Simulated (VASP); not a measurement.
Here is a VASP 6.6.1 calculation.

File INCAR:

```
SYSTEM = Y
  PREC = Accurate
  ENCUT = 520
  EDIFF = 1E-6
  ISMEAR = 0
  SIGMA = 0.15
  LREAL = .FALSE.
  LASPH = .TRUE.
  NELM = 100
  ALGO = Normal
  ISIF = 2
  LWAVE = .FALSE.
  LCHARG = .FALSE.
  GGA = PS
  NBANDS = 12
```

KPOINTS

```
Automatic mesh
0
G
  16 16 16
  0 0 0
```

Contents of POSCAR:

```
Y
1.0
    0.0000000000      2.4850000000      2.7645625000
    2.4850000000      0.0000000000      2.7645625000
    2.4850000000      2.4850000000      0.0000000000
Y
1
Direct
    0.0000000000      0.0000000000      0.0000000000
```

Potentials or basis: VASP PAW PBE potentials, release 64 (Y_sv).

The run is started by

```bash
$ cat potpaw_PBE.64/Y_sv/POTCAR > POTCAR
$ mpirun -np 1 vasp_std > vasp.out
```

(1) Estimate the band gap on the k mesh.

(2) What does it give for the pressure?

Results:

(1) zero (an odd number of electrons rules out a gap without spin polarisation).

(2) -3.7 GPa.

Caveat: the cell differs from its parent crystal (strain +0.1125 x Voigt [0, 0, 1, 0, 0, 0]); the cell stands under tension; the PAW data sets were made with another functional, which shifts forces and pressure a little.

Cost: the PBEsol single point behind this took 1.9 min of wall time on one MPI rank of Intel Xeon 8481C. The host was shared with other jobs.
